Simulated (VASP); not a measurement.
# Al (P-1) in VASP: settings compared

The runs below take Al through single point, with PBE+D4, PBE.

Program: VASP 6.6.1. These are calculated values, not measurements. Logs are shortened: lines on timing, memory, paths and dates and some standing lists are left out, and cuts for length are marked.

## Step 1: The cell of the first run

The typed cell holds 1 atom: a = 2.779 Å, b = 2.829 Å, c = 2.826 Å, α = 119.98°, β = 90.01°, γ = 119.49°.

## Step 2: Single point, PBE+D4

Contents of INCAR:

```
SYSTEM = Al
  PREC = Accurate
  ENCUT = 520
  EDIFF = 1E-6
  ISMEAR = -1
  SIGMA = 0.05
  LREAL = .False.
  LASPH = .True.
  NELM = 80
  ALGO = Normal
  ISIF = 2
  LWAVE = .False.
  LCHARG = .False.
  GGA = PE
  IVDW = 13
  NBANDS = 8
```

Contents of KPOINTS:

```
regular mesh
0
Gamma
  11 12 12
  0 0 0
```

Contents of POSCAR:

```
Al
1.0
   -1.3966876741      1.9640632764      1.3845252898
    1.4214604749     -1.9758719584      1.4413018059
    1.4066039277      1.9990165129     -1.4175589178
Al
1
Direct
    0.0000000000      0.0000000000      0.0000000000
```

Potentials or basis: VASP PAW PBE potentials, release 64 (Al).

Run with:

```
$ cat potpaw_PBE.64/Al/POTCAR > POTCAR
$ mpirun -np 1 vasp_std > vasp.out
```

OUTCAR:

```text
SYSTEM = Al
   PREC = Accurate
   ENCUT = 520
   EDIFF = 1E-6
   ISMEAR = -1
   LREAL = .False.
   LASPH = .True.
   NELM = 80
   ISIF = 2
   GGA = PE
   IVDW = 13

 ion  position               nearest neighbor table
   1  0.000  0.000  0.000-

  LATTYP: Found a triclinic cell.
 ALAT       =     2.8259603521
 B/A-ratio  =     0.9998762142
 C/A-ratio  =     0.9835321405
 COS(alpha) =     0.0001321206
 COS(beta)  =     0.4907527159
 COS(gamma) =     0.5002510882

  Lattice vectors:

 A1 = (  -0.0247728008,   0.0118086820,  -2.8258270957)
 A2 = (   1.4066039277,   1.9990165129,  -1.4175589178)
 A3 = (   1.3966876741,  -1.9640632764,  -1.3845252898)

Analysis of symmetry for initial positions (statically):
=====================================================================
 Subroutine PRICEL returns:
 Original cell was already a primitive cell.

 Routine SETGRP: Setting up the symmetry group for a
 triclinic supercell.

 Subroutine GETGRP returns: Found  2 space group operations
 (whereof  2 operations were pure point group operations)
 out of a pool of  2 trial point group operations.

The static configuration has the point symmetry S_2 .

Analysis of symmetry for dynamics (positions and initial velocities):
=====================================================================
 Subroutine PRICEL returns:
 Original cell was already a primitive cell.

 Routine SETGRP: Setting up the symmetry group for a
 triclinic supercell.

 Subroutine GETGRP returns: Found  2 space group operations
 (whereof  2 operations were pure point group operations)
 out of a pool of  2 trial point group operations.

The dynamic configuration has the point symmetry S_2 .

 Subroutine INISYM returns: Found  2 space group operations
 (whereof  2 operations are pure point group operations),
 and found     1 'primitive' translations

----------------------------------------------------------------------------------------

                                     Primitive cell

  volume of cell :      15.8337

  direct lattice vectors                    reciprocal lattice vectors
    -1.396687674  1.964063276  1.384525290    -0.005069654  0.255300658  0.354989998
     1.421460475 -1.975871958  1.441301806     0.350636748  0.002046801  0.350813366
     1.406603928  1.999016513 -1.417558918     0.351558096  0.251432425 -0.002031261

  length of vectors
     2.779422834  2.828775490  2.825610538     0.437289408  0.496004371  0.432221569

[... 79 lines left out ...]
   LREAL  =      F    real-space projection
   EDIFFG = 0.1E-04   stopping-criterion for IOM
   NSW    =      0    number of steps for IOM
   IBRION =     -1    ionic relax: 0-MD 1-quasi-New 2-CG
   NFREE  =      0    steps in history (QN), initial steepest desc. (CG)
   ISIF   =      2    stress and relaxation
   ISYM   =      2    0-nonsym 1-usesym 2-fastsym
   POTIM  = 0.5000    time-step for ionic-motion
   TEBEG  =    0.0;   TEEND  =   0.0 temperature during run
   PSTRESS=    0.0 pullay stress
   NELECT =       3.0000    total number of electrons
   NUPDOWN=      -1.0000    fix difference up-down
   EMIN   =  10.00;   EMAX   =-10.00  energy-range for DOS
   EFERMI =   0.00;   METHOD = LEGACY
   ISMEAR =    -1;   SIGMA  =   0.05  broadening in eV -4-tet -1-fermi 0-gaus
   EFERMI_NEDOS =   21; number of points for ismear=-14 and -15
   IALGO  =     38    algorithm
   IMIX   =      4    mixing-type and parameters
     AMIX     =   0.40;   BMIX     =  1.00
     AMIX_MAG =   1.60;   BMIX_MAG =  1.00
  volume/ion in A,a.u.               =      15.83       106.85
  Fermi-wavevector in a.u.,A,eV,Ry     =   0.940275  1.776862 12.029137  0.884117
  Thomas-Fermi vector in A             =   2.067670
   LORBIT       =      0    0 simple, 1 ext, 2 COOP (PROOUT), +10 PAW based schemes
   GGA     = PE    functional components
   LHFCALC =     F    Hartree Fock is set to
   AEXX    =    0.0000 exact exchange contribution
   IVDW    =    13    specifies the selected vdW correction
   LEPSILON=     F    determine dielectric tensor
   LRPA    =     F    only Hartree local field effects (RPA)
 non-spin polarized calculation
  energy-cutoff  :      520.00
  volume of cell :       15.83
 maximum number of plane-waves:       440
 NGX is ok and might be reduce to    24

 number of electron       3.0000000 magnetization

 Free energy of the ion-electron system (eV)
  ---------------------------------------------------
  ext. energy  EPLUGINS =         0.00000000
  ---------------------------------------------------
  free energy    TOTEN  =        -3.74697019 eV

  energy without entropy =       -3.74457878  energy(sigma->0) =       -3.74577448

 E-fermi :   8.4024     XC(G=0): -10.3465

 val. band max:        8.4010372262   @ k =   0.4545  -0.4167   0.1667
 cond. band min:       8.4027852032   @ k =   0.1818  -0.1667   0.4167
 fundamental gap:      0.0017479770
 Fermi energy:         8.4023703691

 k-point     1 :       0.0000    0.0000    0.0000
  band No.  band energies     occupation
      1      -2.9855      2.00000
      2      21.0863      0.00000
      3      21.1541      0.00000
      4      21.6315      0.00000
      5      22.7802      0.00000
      6      23.0911      0.00000
      7      23.3861      0.00000
      8      25.2590      0.00000
[... 243 lines left out ...]
 k-point    24 :      -0.4545    0.1667   -0.0000
  band No.  band energies     occupation
      1       1.0477      2.00000
      2       9.1975      0.00000
      3      13.5197      0.00000
      4      19.1199      0.00000
      5      21.1133      0.00000
      6      23.5047      0.00000
      7      26.1471      0.00000
      8      27.3923      0.00000

 [... further k-points ...]

------------------------ aborting loop because EDIFF is reached ----------------------------------------

  DFT-D4 for vdW energy calculation

  Edisp (eV):   -0.35770

  FORCE on cell =-STRESS in cart. coord.  units (eV):
  Direction    XX          YY          ZZ          XY          YZ          ZX
  --------------------------------------------------------------------------------------
  -------------------------------------------------------------------------------------
  Total      -0.00335    -0.00300    -0.00530     0.00091     0.00070    -0.00053
  in kB      -0.33921    -0.30339    -0.53596     0.09227     0.07039    -0.05339
  external pressure =       -0.39 kB  Pullay stress =        0.00 kB

 VOLUME and BASIS-vectors are now :
 -----------------------------------------------------------------------------
  energy-cutoff  :      520.00
  volume of cell :       15.83
      direct lattice vectors                 reciprocal lattice vectors
    -1.396687674  1.964063276  1.384525290    -0.005069654  0.255300658  0.354989998
     1.421460475 -1.975871958  1.441301806     0.350636748  0.002046801  0.350813366
     1.406603928  1.999016513 -1.417558918     0.351558096  0.251432425 -0.002031261

 POSITION                                       TOTAL-FORCE (eV/Angst)
 -----------------------------------------------------------------------------------
      0.00000      0.00000      0.00000         0.000000      0.000000      0.000000
 -----------------------------------------------------------------------------------
    total drift:                                0.000000      0.000000      0.000000

  FREE ENERGIE OF THE ION-ELECTRON SYSTEM (eV)
  ---------------------------------------------------
  free  energy   TOTEN  =        -4.1046700840 eV

  energy  without entropy=       -4.1022786704  energy(sigma->0) =       -4.10347438
```

It took 23 s on 1 thread of Intel Xeon 6975P-C (Granite Rapids), shared host; peak memory 0.2 GiB.

Results:

```yaml
Free_energy: -4.1047 eV
Pressure: 0.0 GPa
Band_gap_on_the_k_mesh: zero (an odd number of electrons rules out a gap without spin polarisation)
Dispersion_energy_per_atom: -0.358 eV
```

## Step 3: Single point, PBE

This run uses another cell than the first one, of 16.50 Å³/atom.

Contents of INCAR:

```
PREC = Accurate
ENCUT = 520
EDIFF = 1E-6
ISMEAR = -1
SIGMA = 0.05
LREAL = False
LASPH = True
NELM = 60
ALGO = Fast
ISIF = 2
LWAVE = False
LCHARG = False
GGA = PE
NBANDS = 8
```

Contents of KPOINTS:

```
regular mesh
0
Gamma
  11 12 12
```

Contents of POSCAR:

```
Al
1.0
   -1.4135230151      1.9898272071      1.4052149870
    1.4377545463     -2.0018384549      1.4616367395
    1.4266161461      2.0282105495     -1.4386307392
Al
1
Direct
    0.0000000000      0.0000000000      0.0000000000
```

Potentials or basis: VASP PAW PBE potentials, release 64 (Al).

Run with:

```
$ cat potpaw_PBE.64/Al/POTCAR > POTCAR
$ mpirun -np 1 vasp_std > vasp.out
```

Run time: 24 s. Hardware: 1 thread of Intel Xeon 6975P-C (Granite Rapids), shared host; peak memory 0.2 GiB.

The run converged. Its results:

| Item | Value |
| --- | --- |
| Free energy | -3.7537 eV |
| Pressure | 0.0 GPa |
| Band gap on the k mesh | zero (an odd number of electrons rules out a gap without spin polarisation) |

Levels at points of the mesh, in eV from the Fermi level:
```
           k point  band 1  band 2  band 3  band 4  band 5
(0.00, 0.00, 0.00)  -11.09   12.45   12.54   13.02   13.84
(0.00, 0.50, 0.00)   -3.04   -1.78    5.41    5.53    6.17
(0.00, 0.00, 0.50)   -4.59   -4.44   11.24   11.27   11.89
(0.00, 0.50, 0.50)   -4.60   -4.45   11.26   11.29   11.90
```

The gap in the log of VASP goes by the Fermi energy; the results here count the filled bands.